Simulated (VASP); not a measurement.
# Rh in VASP: single point with PBE+D4

Aim: the single point of Rh with PBE+D4.

All numbers are computed with VASP 6.6.1; they aren't measurements. Logs are shortened: lines on timing, memory, paths and dates and some standing lists are left out, and cuts for length are marked.

**1. The cell of the first run**

The cell holds a slab with vacuum, 4 atoms: a = 2.684 Å, b = 2.684 Å, c = 21.694 Å, α = 90.00°, β = 90.00°, γ = 90.00°.

**2. Single point, PBE+D4**

The input, INCAR:

```
PREC = Accurate ; ENCUT = 400
EDIFF = 1E-6 ; ISMEAR = 1
SIGMA = 0.1 ; LREAL = False
LASPH = True ; NELM = 120
ALGO = Normal ; ISIF = 2
LWAVE = False ; LCHARG = False
LDIPOL = True ; IDIPOL = 3
DIPOL = 0.5 0.5 0.500 ; GGA = PE
IVDW = 13 ; NBANDS = 38
GGA_COMPAT = False ; NELMDL = -8
```

The input, KPOINTS:

```
regular mesh
0
Gamma
  6 6 1
```

The input, POSCAR:

```
Rh
1.0
    2.6839652093      0.0000000000      0.0000000000
    0.0000000000      2.6839652093      0.0000000000
    0.0000000000      0.0000000000     21.6935500000
Rh
4
Direct
    0.0000000000      0.0000000000      0.3687732068
    0.5000000000      0.5000000000      0.4562577356
    1.0000000000      0.0000000000      0.5437422644
    0.5000000000      0.5000000000      0.6312267932
```

Potentials or basis: VASP PAW PBE potentials, release 64 (Rh_pv).

Run with:

```console
> cat potpaw_PBE.64/Rh_pv/POTCAR > POTCAR
> mpirun -np 1 vasp_std > vasp.out
```

OUTCAR:

```text
PREC = Accurate
   ENCUT = 400
   EDIFF = 1E-6
   ISMEAR = 1
   LREAL = False
   LASPH = True
   NELM = 120
   ISIF = 2
   GGA = PE
   IVDW = 13
   NELMDL = -8

 ion  position               nearest neighbor table
   1  0.000  0.000  0.369-   2 2.68   2 2.68   2 2.68   2 2.68
   2  0.500  0.500  0.456-   1 2.68   1 2.68   1 2.68   1 2.68   3 2.68   3 2.68   3 2.68   3 2.68

   3  0.000  0.000  0.544-   4 2.68   4 2.68   4 2.68   4 2.68   2 2.68   2 2.68   2 2.68   2 2.68

   4  0.500  0.500  0.631-   3 2.68   3 2.68   3 2.68   3 2.68

  LATTYP: Found a simple tetragonal cell.
 ALAT       =     2.6839652093
 C/A-ratio  =     8.0826494788

  Lattice vectors:

 A1 = (   2.6839652093,   0.0000000000,   0.0000000000)
 A2 = (   0.0000000000,   2.6839652093,   0.0000000000)
 A3 = (   0.0000000000,   0.0000000000,  21.6935500000)

Analysis of symmetry for initial positions (statically):
=====================================================================
 Subroutine PRICEL returns:
 Original cell was already a primitive cell.

 Routine SETGRP: Setting up the symmetry group for a
 simple tetragonal supercell.

 Subroutine GETGRP returns: Found 16 space group operations
 (whereof  8 operations were pure point group operations)
 out of a pool of 16 trial point group operations.

The static configuration has the point symmetry C_4v.
 The point group associated with its full space group is D_4h.

Analysis of symmetry for dynamics (positions and initial velocities):
=====================================================================
 Subroutine PRICEL returns:
 Original cell was already a primitive cell.

 Routine SETGRP: Setting up the symmetry group for a
 simple tetragonal supercell.

 Subroutine GETGRP returns: Found 16 space group operations
 (whereof  8 operations were pure point group operations)
 out of a pool of 16 trial point group operations.

The dynamic configuration has the point symmetry C_4v.
 The point group associated with its full space group is D_4h.

 Subroutine INISYM returns: Found 16 space group operations
 (whereof  8 operations are pure point group operations),
 and found     1 'primitive' translations

----------------------------------------------------------------------------------------

                                     Primitive cell

  volume of cell :     156.2732

  direct lattice vectors                    reciprocal lattice vectors
     2.683965209  0.000000000  0.000000000     0.372583071  0.000000000  0.000000000
     0.000000000  2.683965209  0.000000000     0.000000000  0.372583071  0.000000000
     0.000000000  0.000000000 21.693550000     0.000000000  0.000000000  0.046096651

  length of vectors
     2.683965209  2.683965209 21.693550000     0.372583071  0.372583071  0.046096651

  position of ions in fractional coordinates (direct lattice)
     0.000000000  0.000000000  0.368773207
     0.500000000  0.500000000  0.456257736
     0.000000000  0.000000000  0.543742264
     0.500000000  0.500000000  0.631226793

  ion indices of the primitive-cell ions
   primitive index   ion index
                 1           1
                 2           2
                 3           3
                 4           4

----------------------------------------------------------------------------------------

 KPOINTS: regular mesh

Automatic generation of k-mesh.
 Grid dimensions read from file:
 generate k-points for:    6    6    1

 Generating k-lattice:

  Cartesian coordinates                     Fractional coordinates (reciprocal lattice)
     0.062097178  0.000000000  0.000000000     0.166666667  0.000000000  0.000000000
     0.000000000  0.062097178  0.000000000     0.000000000  0.166666667  0.000000000
     0.000000000  0.000000000  0.046096651     0.000000000  0.000000000  1.000000000

  Length of vectors
     0.062097178  0.062097178  0.046096651

  Shift w.r.t. Gamma in fractional coordinates (k-lattice)
     0.000000000  0.000000000  0.000000000

 Subroutine IBZKPT returns following result:
 ===========================================

 Found     10 irreducible k-points:

 Following reciprocal coordinates:
            Coordinates               Weight
  0.000000  0.000000  0.000000      1.000000
  0.166667  0.000000  0.000000      4.000000
  0.333333  0.000000  0.000000      4.000000
  0.500000  0.000000  0.000000      2.000000
  0.166667  0.166667  0.000000      4.000000
  0.333333  0.166667  0.000000      8.000000
  0.500000  0.166667  0.000000      4.000000
  0.333333  0.333333  0.000000      4.000000
  0.500000  0.333333  0.000000      4.000000
  0.500000  0.500000  0.000000      1.000000
   k-points           NKPTS =     10   k-points in BZ     NKDIM =     10   number of bands    NBANDS=     38
   number of dos      NEDOS =    301   number of ions     NIONS =      4
   total plane-waves  NPLWV =  46656
   dimension x,y,z NGX =    18 NGY =   18 NGZ =  144
   dimension x,y,z NGXF=    36 NGYF=   36 NGZF=  288
   ions per type =               4
   NGX,Y,Z   is equivalent  to a cutoff of  11.15, 11.15, 11.04 a.u.
   NGXF,Y,Z  is equivalent  to a cutoff of  22.30, 22.30, 22.07 a.u.
 SYSTEM =  unknown system
   PREC   = accura    normal or accurate (medium, high low for compatibility)
   ISTART =      0    job   : 0-new  1-cont  2-samecut
   ICHARG =      2    charge: 1-file 2-atom 10-const
   ISPIN  =      1    spin polarized calculation?
   LNONCOLLINEAR =      F non collinear calculations
   LSORBIT =      F    spin-orbit coupling
   LASPH  =      T    aspherical Exc in radial PAW
   ENCUT  =  400.0 eV  29.40 Ry    5.42 a.u.   4.38  4.38 35.38*2*pi/ulx,y,z
   NELM   =    120;   NELMIN=  2; NELMDL= -8     # of ELM steps
   EDIFF  = 0.1E-05   stopping-criterion for ELM
   LREAL  =      F    real-space projection
   EDIFFG = 0.1E-04   stopping-criterion for IOM
   NSW    =      0    number of steps for IOM
   IBRION =     -1    ionic relax: 0-MD 1-quasi-New 2-CG
   NFREE  =      0    steps in history (QN), initial steepest desc. (CG)
   ISIF   =      2    stress and relaxation
   ISYM   =      2    0-nonsym 1-usesym 2-fastsym
   POTIM  = 0.5000    time-step for ionic-motion
   TEBEG  =    0.0;   TEEND  =   0.0 temperature during run
   PSTRESS=    0.0 pullay stress
   NELECT =      60.0000    total number of electrons
   NUPDOWN=      -1.0000    fix difference up-down
   EMIN   =  10.00;   EMAX   =-10.00  energy-range for DOS
   EFERMI =   0.00;   METHOD = LEGACY
   ISMEAR =     1;   SIGMA  =   0.10  broadening in eV -4-tet -1-fermi 0-gaus
   EFERMI_NEDOS =   21; number of points for ismear=-14 and -15
   IALGO  =     38    algorithm
   IMIX   =      4    mixing-type and parameters
     AMIX     =   0.40;   BMIX     =  1.00
     AMIX_MAG =   1.60;   BMIX_MAG =  1.00
  volume/ion in A,a.u.               =      39.07       263.65
  Fermi-wavevector in a.u.,A,eV,Ry     =   1.189863  2.248516 19.262788  1.415775
  Thomas-Fermi vector in A             =   2.325961
   LORBIT       =      0    0 simple, 1 ext, 2 COOP (PROOUT), +10 PAW based schemes
   GGA     = PE    functional components
   LHFCALC =     F    Hartree Fock is set to
   AEXX    =    0.0000 exact exchange contribution
   IVDW    =    13    specifies the selected vdW correction
   LEPSILON=     F    determine dielectric tensor
   LRPA    =     F    only Hartree local field effects (RPA)
 non-spin polarized calculation
 Methfessel and Paxton  Order N= 1 SIGMA  =   0.10
  energy-cutoff  :      400.00
  volume of cell :      156.27
 maximum number of plane-waves:      2866
 NGX is ok and might be reduce to    18

 dipolmoment           0.000000      0.000000     -0.000000 electrons x Angstroem

 number of electron      59.9999969 magnetization

 dipolmoment           0.000000      0.000000      0.000000 electrons x Angstroem

 Free energy of the ion-electron system (eV)
  ---------------------------------------------------
  ext. energy  EPLUGINS =         0.00000000
  ---------------------------------------------------
  free energy    TOTEN  =       -26.69688712 eV

  energy without entropy =      -26.68656564  energy(sigma->0) =      -26.69344663

 E-fermi :   0.9489     XC(G=0):  -5.8525

 val. band max:        0.8855991461   @ k =   0.3333   0.3333   0.0000
 cond. band min:       0.9763769566   @ k =   0.3333   0.1667   0.0000
 fundamental gap:      0.0907778104
 Fermi energy:         0.9489250452

 k-point     1 :       0.0000    0.0000    0.0000
  band No.  band energies     occupation
      1     -46.0354      2.00000
      2     -45.7032      2.00000
      3     -45.6411      2.00000
      4     -45.6411      2.00000
      5     -45.5062      2.00000
      6     -45.5062      2.00000
[... 30 lines left out ...]
     37       3.4194      0.00000
     38       5.8373      0.00000

 k-point     2 :       0.1667    0.0000    0.0000
  band No.  band energies     occupation
      1     -46.0136      2.00000
      2     -45.8088      2.00000
      3     -45.6416      2.00000
      4     -45.6217      2.00000
      5     -45.6135      2.00000
      6     -45.5044      2.00000
[... 30 lines left out ...]
     37       5.2486      0.00000
     38       6.5400      0.00000

 k-point     3 :       0.3333    0.0000    0.0000
  band No.  band energies     occupation
      1     -46.0153      2.00000
      2     -45.9927      2.00000
      3     -45.7635      2.00000
      4     -45.6887      2.00000
      5     -45.5765      2.00000
      6     -45.5083      2.00000
[... 30 lines left out ...]
     37       7.2585      0.00000
     38       8.1544      0.00000

 k-point     4 :       0.5000    0.0000    0.0000
  band No.  band energies     occupation
      1     -46.0743      2.00000
      2     -46.0743      2.00000
      3     -45.7560      2.00000
      4     -45.7560      2.00000
      5     -45.5319      2.00000
      6     -45.5319      2.00000
[... 30 lines left out ...]
     37       6.7236      0.00000
     38       6.7236      0.00000

 k-point     5 :       0.1667    0.1667    0.0000
  band No.  band energies     occupation
      1     -45.9896      2.00000
      2     -45.8112      2.00000
      3     -45.7425      2.00000
      4     -45.6339      2.00000
      5     -45.6016      2.00000
      6     -45.5881      2.00000
[... 30 lines left out ...]
     37       6.1434      0.00000
     38       7.2306      0.00000

 k-point     6 :       0.3333    0.1667    0.0000
  band No.  band energies     occupation
      1     -45.9860      2.00000
      2     -45.9655      2.00000
      3     -45.7674      2.00000
      4     -45.7476      2.00000
      5     -45.6157      2.00000
      6     -45.6096      2.00000
[... 30 lines left out ...]
     37       7.9440      0.00000
     38       9.0361      0.00000

 k-point     7 :       0.5000    0.1667    0.0000
  band No.  band energies     occupation
      1     -46.0471      2.00000
      2     -46.0471      2.00000
      3     -45.7636      2.00000
      4     -45.7636      2.00000
      5     -45.6206      2.00000
      6     -45.6206      2.00000
[... 30 lines left out ...]
     37       7.2782      0.00000
     38       7.2782      0.00000

 k-point     8 :       0.3333    0.3333    0.0000
  band No.  band energies     occupation
      1     -45.9630      2.00000
      2     -45.9418      2.00000
      3     -45.8753      2.00000
      4     -45.7880      2.00000
      5     -45.7517      2.00000
      6     -45.6561      2.00000
[... 30 lines left out ...]
     37       9.1159      0.00000
     38       9.6442      0.00000

 k-point     9 :       0.5000    0.3333    0.0000
  band No.  band energies     occupation
      1     -46.0139      2.00000
      2     -46.0139      2.00000
      3     -45.8241      2.00000
      4     -45.8241      2.00000
      5     -45.7225      2.00000
      6     -45.7225      2.00000
[... 30 lines left out ...]
     37       8.9942      0.00000
     38       8.9942      0.00000

 k-point    10 :       0.5000    0.5000    0.0000
  band No.  band energies     occupation
      1     -46.0404      2.00000
      2     -46.0404      2.00000
      3     -45.8331      2.00000
      4     -45.8331      2.00000
      5     -45.7510      2.00000
      6     -45.7510      2.00000
[... 30 lines left out ...]
     37      11.1486      0.00000
     38      11.1486      0.00000

------------------------ aborting loop because EDIFF is reached ----------------------------------------

 vacuum level on the upper side and lower side of the slab       (xc-potential included)        -0.152        -0.152

  DFT-D4 for vdW energy calculation

  Edisp (eV):   -2.56423

  FORCE on cell =-STRESS in cart. coord.  units (eV):
  Direction    XX          YY          ZZ          XY          YZ          ZX
  --------------------------------------------------------------------------------------
  -------------------------------------------------------------------------------------
  Total      -3.69348    -3.69348    -3.16951     0.00000     0.00000    -0.00000
  in kB     -37.86706   -37.86706   -32.49508     0.00000     0.00000    -0.00000
  external pressure =      -36.08 kB  Pullay stress =        0.00 kB

 VOLUME and BASIS-vectors are now :
 -----------------------------------------------------------------------------
  energy-cutoff  :      400.00
  volume of cell :      156.27
      direct lattice vectors                 reciprocal lattice vectors
     2.683965209  0.000000000  0.000000000     0.372583071  0.000000000  0.000000000
     0.000000000  2.683965209  0.000000000     0.000000000  0.372583071  0.000000000
     0.000000000  0.000000000 21.693550000     0.000000000  0.000000000  0.046096651

 POSITION                                       TOTAL-FORCE (eV/Angst)
 -----------------------------------------------------------------------------------
      0.00000      0.00000      8.00000        -0.000000      0.000000      0.664838
      1.34198      1.34198      9.89785         0.000000     -0.000000     -0.566651
      0.00000      0.00000     11.79570         0.000000      0.000000      0.566651
      1.34198      1.34198     13.69355         0.000000      0.000000     -0.664838
 -----------------------------------------------------------------------------------
    total drift:                                0.000000      0.000000      0.000000

  FREE ENERGIE OF THE ION-ELECTRON SYSTEM (eV)
  ---------------------------------------------------
  free  energy   TOTEN  =       -29.2611123404 eV

  energy  without entropy=      -29.2507908596  energy(sigma->0) =      -29.25767185

 vacuum level on the upper side and lower side of the slab         5.816         5.816
```

Run time: 65 s. Hardware: 1 thread of AMD EPYC (Zen 3), shared host; peak memory 0.18 GiB.

Results:

```
Free energy                : -29.2611 eV
Largest force              : 0.665 eV/Å
Band gap on the k mesh     : zero (bands 30 and 31 overlap by 1.42 eV)
Dispersion energy per atom : -0.641 eV
```

Forces in eV/Å, atoms in the order of the input:
```
Rh   0.000  0.000  0.665
Rh   0.000  0.000 -0.567
Rh   0.000  0.000  0.567
Rh   0.000  0.000 -0.665
```

Caveat: the k points lie up to 0.39 Å⁻¹ apart, too coarse for converged energies and pressures of a metal.

The gap in the log of VASP goes by the Fermi energy; the results here count the filled bands.